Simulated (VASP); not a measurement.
# LiCl in VASP: single point with PBE

Aim: the single point of LiCl with PBE.

Program: VASP 6.6.1. These are calculated values, not measurements. Logs are shortened: lines on timing, memory, paths and dates and some standing lists are left out, and cuts for length are marked.

## (1) The cell of the first run

The cell holds a wire or tube with vacuum around it, 20 atoms: a = 16.900 Å, b = 16.100 Å, c = 4.515 Å, α = 90.00°, β = 90.00°, γ = 90.00°.

## (2) Single point, PBE, collinear spin

Contents of INCAR:

```
PREC = Accurate
ENCUT = 520
EDIFF = 1E-7
ISMEAR = 0
SIGMA = 0.05
LREAL = Auto
LASPH = True
NELM = 150
ALGO = Normal
ISIF = 2
LWAVE = False
LCHARG = True
ISPIN = 2
MAGMOM = 0.3 0.3 0.3 0.3 0.3 0.3 0.3 0.3 0.3 0.3 0.3 0.3 0.3 0.3 0.3 0.3 0.3 0.3 0.3 0.3
LORBIT = 11
GGA = PE
LELF = True
LVHAR = True
NBANDS = 70
```

Contents of KPOINTS:

```
Automatic mesh
0
Gamma
  1 1 5
```

Contents of POSCAR:

```
LiCl
1.0
   16.9000000000      0.0000000000      0.0000000000
    0.0000000000     16.1000000000      0.0000000000
    0.0000000000      0.0000000000      4.5154751290
Li Cl
10 10
Direct
    0.3860408124      0.2388420591      0.9375251056
    0.2271778890      0.5272560450      0.9374718834
    0.6139591876      0.2388420591      0.9375251056
    0.5000000000      0.5002379349      0.9377206147
    0.3412312384      0.7342221376      0.9374720389
    0.7728221110      0.5272560450      0.9374718834
    0.6587687616      0.7342221376      0.9374720389
    0.5000000000      0.2887255585      0.4373589622
    0.3254315329      0.6056326944      0.4375182482
    0.6745684671      0.6056326944      0.4375182482
    0.3752495526      0.2141753517      0.4375005233
    0.2017175450      0.5292346302      0.4374645160
    0.6247504474      0.2141753517      0.4375005233
    0.5000000000      0.4999538159      0.4377118554
    0.3265221732      0.7562308094      0.4374639913
    0.7982824550      0.5292346302      0.4374645160
    0.6734778268      0.7562308094      0.4374639913
    0.5000000000      0.3268976776      0.9373681872
    0.3570130350      0.5864987792      0.9375088835
    0.6429869650      0.5864987792      0.9375088835
```

Potentials or basis: VASP PAW PBE potentials, release 64 (Li_sv, Cl).

Launch:

```
> cat potpaw_PBE.64/Li_sv/POTCAR potpaw_PBE.64/Cl/POTCAR > POTCAR
> mpirun -np 1 vasp_std > vasp.out
```

OUTCAR:

```text
PREC = Accurate
   ENCUT = 520
   EDIFF = 1E-7
   ISMEAR = 0
   LREAL = Auto
   LASPH = True
   NELM = 150
   ISIF = 2
   ISPIN = 2
   LORBIT = 11
   GGA = PE

 ion  position               nearest neighbor table
   1  0.386  0.239  0.938-  11 2.30  11 2.30  18 2.39
   2  0.227  0.527  0.937-  12 2.30  12 2.30  19 2.39
   3  0.614  0.239  0.938-  13 2.30  13 2.30  18 2.39
   4  0.500  0.500  0.938-  14 2.26  14 2.26
   5  0.341  0.734  0.937-  15 2.30  15 2.30  19 2.39
   6  0.773  0.527  0.937-  16 2.30  16 2.30  20 2.39
   7  0.659  0.734  0.937-  17 2.30  17 2.30  20 2.39
   8  0.500  0.289  0.437-  18 2.34  18 2.34  13 2.43  11 2.43
   9  0.325  0.606  0.438-  19 2.34  19 2.34  15 2.42  12 2.43
  10  0.675  0.606  0.438-  20 2.34  20 2.34  17 2.42  16 2.43
  11  0.375  0.214  0.438-   1 2.30   1 2.30   8 2.43
  12  0.202  0.529  0.437-   2 2.30   2 2.30   9 2.43
  13  0.625  0.214  0.438-   3 2.30   3 2.30   8 2.43
  14  0.500  0.500  0.438-   4 2.26   4 2.26
  15  0.327  0.756  0.437-   5 2.30   5 2.30   9 2.42
  16  0.798  0.529  0.437-   6 2.30   6 2.30  10 2.43
  17  0.673  0.756  0.437-   7 2.30   7 2.30  10 2.42
  18  0.500  0.327  0.937-   8 2.34   8 2.34   1 2.39   3 2.39
  19  0.357  0.586  0.938-   9 2.34   9 2.34   2 2.39   5 2.39
  20  0.643  0.586  0.938-  10 2.34  10 2.34   6 2.39   7 2.39

  LATTYP: Found a simple orthorhombic cell.
 ALAT       =     4.5154751290
 B/A-ratio  =     3.5655162613
 C/A-ratio  =     3.7426847712

  Lattice vectors:

 A1 = (   0.0000000000,   0.0000000000,  -4.5154751290)
 A2 = (   0.0000000000,  16.1000000000,   0.0000000000)
 A3 = (  16.9000000000,   0.0000000000,   0.0000000000)

Analysis of symmetry for initial positions (statically):
=====================================================================
 Subroutine PRICEL returns:
 Original cell was already a primitive cell.

 Routine SETGRP: Setting up the symmetry group for a
 simple orthorhombic supercell.

 Subroutine GETGRP returns: Found  2 space group operations
 (whereof  2 operations were pure point group operations)
 out of a pool of  8 trial point group operations.

The static configuration has the point symmetry C_1h.

Analysis of symmetry for dynamics (positions and initial velocities):
=====================================================================
 Subroutine PRICEL returns:
 Original cell was already a primitive cell.

 Routine SETGRP: Setting up the symmetry group for a
 simple orthorhombic supercell.

[... 178 lines left out ...]
  ---------------------------------------------------
  ext. energy  EPLUGINS =         0.00000000
  ---------------------------------------------------
  free energy    TOTEN  =       -71.13318308 eV

  energy without entropy =      -71.13318308  energy(sigma->0) =      -71.13318308

 E-fermi :  -4.3254     XC(G=0):  -3.4140

 val. band max:       -4.6042980945   @ k =   0.0000   0.0000   0.0000
 cond. band min:       0.3413639484   @ k =   0.0000   0.0000   0.0000
 fundamental gap:      4.9456620429
 Fermi energy:        -4.3254016021

 spin component 1

 k-point     1 :       0.0000    0.0000    0.0000
  band No.  band energies     occupation
      1     -48.8346      1.00000
      2     -48.8343      1.00000
      3     -48.8218      1.00000
      4     -48.8218      1.00000
      5     -48.8203      1.00000
      6     -48.8203      1.00000
[... 184 lines left out ...]
     61       2.7787      0.00000
     62       2.8117      0.00000
 Fermi energy:        -4.3254016021

 spin component 2

 k-point     1 :       0.0000    0.0000    0.0000
  band No.  band energies     occupation
      1     -48.8346      1.00000
      2     -48.8343      1.00000
      3     -48.8218      1.00000
      4     -48.8218      1.00000
      5     -48.8203      1.00000
      6     -48.8203      1.00000
[... 184 lines left out ...]
     61       2.7789      0.00000
     62       2.8119      0.00000
 [bands above 62 left out]

------------------------ aborting loop because EDIFF is reached ----------------------------------------

  FORCE on cell =-STRESS in cart. coord.  units (eV):
  Direction    XX          YY          ZZ          XY          YZ          ZX
  --------------------------------------------------------------------------------------
  -------------------------------------------------------------------------------------
  Total       -0.2301460     -0.2269494     -0.0879648      0.0000000      0.0032873      0.0000000
  in kB       -0.3001221     -0.2959535     -0.1147105      0.0000000      0.0042868      0.0000000
  external PRESSURE =      -0.2369287 kB  Pullay stress =       0.0000000 kB

 VOLUME and BASIS-vectors are now :
 -----------------------------------------------------------------------------
  energy-cutoff  :      520.00
  volume of cell :     1228.62
      direct lattice vectors                 reciprocal lattice vectors
    16.900000000  0.000000000  0.000000000     0.059171598  0.000000000  0.000000000
     0.000000000 16.100000000  0.000000000     0.000000000  0.062111801  0.000000000
     0.000000000  0.000000000  4.515475129     0.000000000  0.000000000  0.221460637

 POSITION                                       TOTAL-FORCE (eV/Angst)
 -----------------------------------------------------------------------------------
      6.52409      3.84536      4.23337         0.002996      0.001903     -0.001095
      3.83931      8.48882      4.23313         0.003499     -0.000659     -0.000847
     10.37591      3.84536      4.23337        -0.002996      0.001903     -0.001095
      8.45000      8.05383      4.23425        -0.000000      0.000565      0.001596
      5.76681     11.82098      4.23313         0.000455      0.000136      0.000100
     13.06069      8.48882      4.23313        -0.003499     -0.000659     -0.000847
[... 12 lines left out ...]
      6.03352      9.44263      4.23330        -0.000259     -0.000421      0.000175
     10.86648      9.44263      4.23330         0.000259     -0.000421      0.000175
 -----------------------------------------------------------------------------------
    total drift:                                0.000000      0.008422      0.002966

  FREE ENERGIE OF THE ION-ELECTRON SYSTEM (eV)
  ---------------------------------------------------
  free  energy   TOTEN  =       -71.1331830817 eV

  energy  without entropy=      -71.1331830817  energy(sigma->0) =      -71.13318308

 total charge

# of ion       s       p       d       tot
------------------------------------------
    1        2.013   0.042   0.000   2.054
    2        2.013   0.042   0.000   2.054
    3        2.013   0.042   0.000   2.054
    4        2.012   0.040   0.000   2.052
    5        2.013   0.042   0.000   2.054
    6        2.013   0.042   0.000   2.054
[... 12 lines left out ...]
   19        1.589   3.605   0.000   5.194
   20        1.589   3.605   0.000   5.194
--------------------------------------------------
tot         36.004  36.342   0.000  72.346

 magnetization (x)

# of ion       s       p       d       tot
------------------------------------------
    1       -0.000   0.000   0.000   0.000
    2        0.000   0.000   0.000   0.000
    3       -0.000   0.000   0.000   0.000
    4       -0.000   0.000   0.000   0.000
    5        0.000   0.000   0.000   0.000
    6        0.000   0.000   0.000   0.000
[... 12 lines left out ...]
   19       -0.000  -0.000   0.000  -0.000
   20       -0.000  -0.000   0.000  -0.000
--------------------------------------------------
tot         -0.000  -0.000   0.000  -0.000
```

Run time: 47 min. Hardware: 1 thread of Oxide Virtual Turin-like, shared host; peak memory 1.6 GiB.

Results:

| Item | Value |
| --- | --- |
| Free energy | -71.1332 eV |
| Largest force | 0.004 eV/Å |
| Band gap on the k mesh | 4.95 eV |
| Net moment | 0.00 μB per cell |
| Valence electrons inside the program's atomic spheres | Li 2.05, 2.06 (each value once); Cl 5.17, 5.18, 5.19 (each value once) |

Forces in eV/Å, atoms in the order of the input:
```
Li   0.003  0.002 -0.001
Li   0.003 -0.001 -0.001
Li  -0.003  0.002 -0.001
Li   0.000  0.001  0.002
Li   0.000  0.000  0.000
Li  -0.003 -0.001 -0.001
Li   0.000  0.000  0.000
Li   0.000  0.002  0.001
Li  -0.001  0.001  0.000
Li   0.001  0.001  0.000
Cl   0.000 -0.002  0.000
Cl  -0.001  0.000  0.001
Cl   0.000 -0.002  0.000
Cl   0.000 -0.001  0.000
Cl  -0.002  0.001  0.000
Cl   0.001  0.000  0.001
Cl   0.002  0.001  0.000
Cl   0.000 -0.001  0.001
Cl   0.000  0.000  0.000
Cl   0.000  0.000  0.000
```

Caveat: the cutoff is under 1.25 times the usual one of these potentials, so pressure, stress and relaxed cells hold a basis-set (Pulay) error.
